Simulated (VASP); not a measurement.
Crystal: Si2Ge3.

```xyz
10
Lattice="2.9937 0.0000 0.0000 -1.4969 2.5927 0.0000 0.0000 0.0000 22.7022" Properties=species:S:1:pos:R:3 pbc="T T T"
Si    0.0000    1.7284   18.2967
Si    0.0000    1.7284    0.0000
Si    0.0000    1.7284    4.4055
Si    1.4969    0.8642   11.3511
Ge    0.0000    1.7284   13.5492
Ge    0.0000    1.7284    9.1530
Ge    1.4969    0.8642   16.1453
Ge    1.4969    0.8642   20.5033
Ge    1.4969    0.8642    2.1989
Ge    1.4969    0.8642    6.5568
```

| Property | Result |
| --- | --- |
| Program | VASP 6.6.1 |
| Task | relaxation of cell and atoms |
| Functional | PBE |
| Potentials or basis | VASP PAW PBE potentials, release 64 (Si, Ge_d) |
| Cutoff | 600 eV |
| k mesh | 12 × 12 × 2 |
| Occupations | gaussian, width 0.1 eV |
| Spin | no spin polarisation |

At the start: pressure 0.5 GPa; volume 17.62 Å³/atom.

Question: How do energy, volume and symmetry change on relaxing?

Answer: Over 21 steps the energy falls by 10.9 meV/atom and the volume is 17.60 Å³/atom (-0.1 %); space group P-6m2 (No. 187, to 0.1 Å) before and after.

Step by step:
```tsv
step	energy change (eV)	largest force (eV/Å)	pressure (GPa)	volume (Å³)
1	0.0000	0.2157	0.45	176.21
2	-0.0873	0.1120	-0.35	177.43
3	-0.0935	0.0749	-0.52	177.76
4	-0.0942	0.0837	-0.59	177.90
5	-0.0986	0.0701	0.09	176.16
6	-0.0986	0.0696	0.18	176.12
7	-0.1003	0.0639	0.10	176.10
8	-0.1041	0.0490	0.15	176.03
9	-0.1045	0.0878	0.02	175.90
10	-0.1056	0.0672	0.17	175.96
11	-0.1063	0.0499	-0.31	177.11
12	-0.1066	0.0553	-0.17	176.72
13	-0.1080	0.0271	-0.08	176.42
14	-0.1085	0.0237	0.01	176.17
15	-0.1088	0.0197	0.00	176.13
16	-0.1089	0.0216	0.00	176.14
17	-0.1091	0.0117	0.00	176.14
18	-0.1092	0.0133	-0.01	176.14
19	-0.1092	0.0139	-0.03	176.14
20	-0.1092	0.0071	0.09	175.89
21	-0.1093	0.0083	0.00	176.04
```

Final structure:
```cif
data_structure
_symmetry_space_group_name_H-M 'P 1'
_symmetry_Int_Tables_number 1
_cell_length_a 2.9510
_cell_length_b 2.9510
_cell_length_c 23.3424
_cell_angle_alpha 90.000
_cell_angle_beta 90.000
_cell_angle_gamma 120.000
_cell_volume 176.04
loop_
_atom_site_label
_atom_site_type_symbol
_atom_site_fract_x
_atom_site_fract_y
_atom_site_fract_z
_atom_site_occupancy
Si1 Si 0.33333 0.66667 0.80381 1
Si2 Si 0.33333 0.66667 0.00000 1
Si3 Si 0.33333 0.66667 0.19619 1
Si4 Si 0.66667 0.33333 0.50000 1
Ge1 Ge 0.33333 0.66667 0.59584 1
Ge2 Ge 0.33333 0.66667 0.40416 1
Ge3 Ge 0.66667 0.33333 0.70771 1
Ge4 Ge 0.66667 0.33333 0.90111 1
Ge5 Ge 0.66667 0.33333 0.09889 1
Ge6 Ge 0.66667 0.33333 0.29229 1
```

Cost: the PBE cell relaxation behind this (10 atoms in its input) took 1.9 h of wall time on one MPI rank of virtual AMD Turin. Command: `mpirun -np 1 vasp_std > vasp.out`. The host was shared, so the time is rough.
